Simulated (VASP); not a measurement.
Crystal: NaH.

```
Na H
1.0
     2.94532   -0.09263   -0.09263
    -0.09263    2.94532   -0.09263
    -0.09263   -0.09263    2.94532
Na H
1 1
Direct
  0.00000 0.00000 0.00000
  0.50000 0.50000 0.50000
```

This cell differs from its parent crystal: epitaxial 111 strain +3.6%.

Base run:

| Quantity | Value |
| --- | --- |
| Program | VASP 6.6.1 |
| Functional | r2SCAN |
| Potentials or basis | VASP PAW PBE potentials, release 64 (Na_pv, H) |
| Cutoff | 550 eV |
| k mesh | 8 × 8 × 8 |
| Occupations | gaussian, width 0.01 eV |
| Spin | no spin polarisation |

Its results: band gap on the k mesh 1.69 eV (least direct gap 5.15 eV); pressure -0.2 GPa.

**Question.** The run is repeated on the same cell with these changes: functional from r2SCAN to HSE06; cutoff from 550 eV to 400 eV; k mesh from 8 × 8 × 8 to 6 × 6 × 6. What comes out?

**Answer.** Band gap on the k mesh 1.97 eV (least direct gap 5.69 eV); pressure -0.2 GPa.

Several settings changed at once.

Caveats: the structure was generated, so it needn't be the stable form of NaH; the PAW data sets were made with another functional, which shifts forces and pressure a little.

A k mesh can miss the band edges.

Wall-clock times with 2 atoms in the input: r2SCAN single point, 45 s; HSE06 single point, 4.5 min. They ran on one MPI rank of AMD EPYC 7R13 (Zen 3). Launch command: `mpirun -np 1 vasp_std > vasp.out`. The times give a sense of scale, and aren't a controlled comparison. The hosts were shared with other jobs, which can slow a run.
